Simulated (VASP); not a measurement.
Wanted: the native input for a VASP 6.6.1 run.

| Quantity | Value |
| --- | --- |
| Task | single point |
| Functional | PBE |
| Potentials or basis | VASP PAW PBE potentials, release 64 (Ni, O) |
| Cutoff | 520 eV |
| k mesh | 14 × 14 × 14 |
| Occupations | gaussian, width 0.05 eV |
| Spin | non-collinear spin, typed start, spin-orbit coupling |
| Starting moments | [[0.0, 0.0, 2.0], [0.0, 0.0, 0.0]] μB |
| Dipole correction | no |
| Further INCAR settings | ALGO = Normal; EDIFF = 1e-07; NBANDS = 28 |

The structure of NiO lies in POSCAR:

```
NiO
1.0
    0.0000000000      2.1084927028      2.1084927028
    2.1084927028      0.0000000000      2.1084927028
    2.1084927028      2.1084927028      0.0000000000
Ni O
1 1
Direct
    0.0000000000      0.0000000000      0.0000000000
    0.5000000000      0.5000000000      0.5000000000
```

One way to write it, as run:

INCAR

```
SYSTEM = NiO
PREC     = Accurate       ! precision mode
ENCUT    = 520            ! plane-wave cutoff, eV
EDIFF    = 1E-7           ! SCF threshold, eV
ISMEAR   = 0              ! smearing method
SIGMA    = 0.05           ! smearing width, eV
LREAL    = .False.        ! projectors in reciprocal space
LASPH    = .True.         ! aspherical terms in the spheres
NELM     = 150            ! most SCF steps
ALGO     = Normal         ! electronic algorithm
ISIF     = 2              ! what is computed and relaxed
LWAVE    = .False.        ! write WAVECAR
LCHARG   = .True.         ! write CHGCAR
LNONCOLLINEAR= .True.         ! non-collinear magnetism
MAGMOM   = 0 0 2 0 0 0    ! initial moments
LORBIT   = 11             ! projections on sites
LSORBIT  = .True.         ! spin-orbit coupling
GGA_COMPAT= .False.      
LORBMOM  = .True.       
LMAXMIX  = 4              ! l up to which the mixer works
GGA      = PE             ! functional
LVHAR    = .True.       
NBANDS   = 28             ! bands
```

KPOINTS

```
Automatic mesh
0
Gamma
  14 14 14
  0 0 0
```

Potentials or basis: VASP PAW PBE potentials, release 64 (Ni, O).

Command:

```console
$ cat potpaw_PBE.64/Ni/POTCAR potpaw_PBE.64/O/POTCAR > POTCAR
$ mpirun -np 1 vasp_ncl > vasp.out
```

It gave:

- Pressure: -0.5 GPa
- Net moment: 1.76 μB per cell
- Valence electrons inside the program's atomic spheres: Ni 8.93; O 4.96

Caveat: a cell with one magnetic atom can't hold antiferromagnetic order, which such compounds often take.

Run time: 4.1 min on 1 thread of Intel(R) Xeon(R) 6975P-C (Granite Rapids), on a shared host, peak memory 0.42 GiB.
